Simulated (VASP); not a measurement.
A run of VASP 6.6.1 is set up as follows.

The input INCAR:

```
SYSTEM = WC
ALGO = Normal ; EDIFF = 1E-6
ENCUT = 1300 ; GGA = PE
GGA_COMPAT = .FALSE. ; ISIF = 2
ISMEAR = -1 ; LASPH = .TRUE.
LCHARG = .TRUE. ; LDAU = .TRUE.
LDAUJ = 0 0 ; LDAUL = 2 -1
LDAUPRINT = 1 ; LDAUTYPE = 2
LDAUU = 2 0 ; LELF = .TRUE.
LMAXMIX = 4 ; LREAL = .FALSE.
LVHAR = .TRUE. ; LWAVE = .FALSE.
NBANDS = 16 ; NELM = 200
PREC = Accurate ; SIGMA = 0.05
```

The input KPOINTS:

```
k-points
0
G
  10 10 9
  0 0 0
```

POSCAR

```
WC
1.0
    2.9238404790      0.0000000000      0.0000000000
   -1.4619202395      2.5321201315      0.0000000000
    0.0000000000      0.0000000000      2.8451912899
W C
1 1
Direct
    0.0000000000      0.0000000000      0.0000000000
    0.6666666667      0.3333333333      0.5000000000
```

Potentials or basis: VASP PAW PBE potentials, release 64 (W_sv, C_h).

Command:

```console
$ cat potpaw_PBE.64/W_sv/POTCAR potpaw_PBE.64/C_h/POTCAR > POTCAR
$ mpirun -np 1 vasp_std > vasp.out
```

Task: Estimate the pressure.

Result: 4.9 GPa.

Task: Estimate the band gap on the k mesh.

Result: Zero (bands 9 and 10 overlap by 1.10 eV).

Stress tensor (GPa, compression positive):
```
4.50 0.00 0.00
0.00 4.50 0.00
0.00 0.00 5.80
```

Caveat: the cell stands under pressure; spin-orbit coupling is left out, which moves the levels of the heavy elements; U without spin polarisation on a metal has little footing; the U is typed as a test and isn't derived for this compound.

The PBE+U single point behind this (2 atoms in its input) took 62 s (wall time) on one MPI rank of Intel Xeon Platinum 8488C (Sapphire Rapids). The host was shared with other jobs, which can slow a run.
